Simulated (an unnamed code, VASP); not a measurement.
Two plane-wave programs on InGaN2

File INCAR:

```
PREC     = Accurate       # precision mode
ENCUT    = 600            # plane-wave cutoff, eV
EDIFF    = 1E-6           # SCF threshold, eV
ISMEAR   = 0              # smearing method
SIGMA    = 0.02           # smearing width, eV
LREAL    = False          # projectors in reciprocal space
LASPH    = True           # aspherical terms in the spheres
NELM     = 80             # most SCF steps
ALGO     = Normal         # electronic algorithm
ISIF     = 3              # what is computed and relaxed
LWAVE    = False          # write WAVECAR
LCHARG   = False          # write CHGCAR
GGA      = PE             # functional
IBRION   = 2              # ionic algorithm
NSW      = 100            # ionic steps
EDIFFG   = -0.01          # ionic threshold
KPAR     = 2
```

File KPOINTS:

```
regular mesh
0
Gamma
  10 10 10
```

POSCAR

```
InGaN2
1.0
   -2.4068396428      2.4068396428      4.7305224776
    2.4068396428     -2.4068396428      4.7305224776
    2.4068396428      2.4068396428     -4.7305224776
In Ga N
2 2 4
Direct
    0.5000000000      0.5000000000      0.0000000000
    0.2500000000      0.7500000000      0.5000000000
    0.0000000000      0.0000000000      0.0000000000
    0.7500000000      0.2500000000      0.5000000000
    0.8750000000      0.3396469620      0.9646469620
    0.3750000000      0.9103530380      0.0353530380
    0.6603530380      0.6250000000      0.5353530380
    0.0896469620      0.1250000000      0.4646469620
```

Input for the unnamed code:

```yaml
crystal:
  lattice:
    - [-2.4068396428, 2.4068396428, 4.7305224776]
    - [2.4068396428, -2.4068396428, 4.7305224776]
    - [2.4068396428, 2.4068396428, -4.7305224776]
  atoms:
    - { symbol: In, position: [0.5, 0.5, 0.0] }
    - { symbol: In, position: [0.25, 0.75, 0.5] }
    - { symbol: Ga, position: [0.0, 0.0, 0.0] }
    - { symbol: Ga, position: [0.75, 0.25, 0.5] }
    - { symbol: "N", position: [0.875, 0.339646962, 0.964646962] }
    - { symbol: "N", position: [0.375, 0.910353038, 0.035353038] }
    - { symbol: "N", position: [0.660353038, 0.625, 0.535353038] }
    - { symbol: "N", position: [0.089646962, 0.125, 0.464646962] }
basis:
  ecutwfc: 420
kpoints:
  mp_grid: { grid: [10, 10, 10] }
hamiltonian:
  xc: pbe
scf:
  occupations: { method: gaussian, width: 0.02 }
output:
  forces: true
  stress: true
  eigenvalues: true
relax:
  adjacent_minimum: "off"
  f_tol: 0.01
  max_steps: 80
  cell: { stress_tol: 0.05 }
```

Change from the starting cell: the structure that the rattled cell fell into.

Alike in both runs: task relaxation of cell and atoms; functional PBE; k mesh 10 × 10 × 10; occupations gaussian, width 0.02 eV; no spin polarisation.

```csv
,VASP,unnamed code
version,VASP 6.6.1,unnamed code
potentials or method,"VASP PAW PBE potentials, release 64 (In_d, Ga_d, N)","scalar-relativistic, plane waves, PAW"
plane-wave cutoff (eV),600,420
valence electrons in the cell,72,72
```

|  | VASP | unnamed code | unnamed code less VASP |
| --- | --- | --- | --- |
| gap on the k mesh at the Fermi level, each at its own relaxed structure (eV) | 0.31 | 0.32 | +0.007 |
| relaxed volume (Å³/atom) | 13.76 | 13.75 | -0.009 |
| relaxed length of the cell vector where the two differ most in proportion (Å) | 5.836 | 5.836 | -0.0002 |

Cost of the runs:

- unnamed code: 198 s of wall time on 1 thread of an Arm Neoverse V2, started by `dft run input.yaml --threads 1 --pin off --max-ram 2560MiB --backend cpu --events-out ev --progress --plain --runs-dir out`.

Each time is that of a single run on a shared host, so it is rough. The unnamed code's time covers its whole relaxation, of 4 steps. The unnamed code was a development build. These times show the scale of the cost.
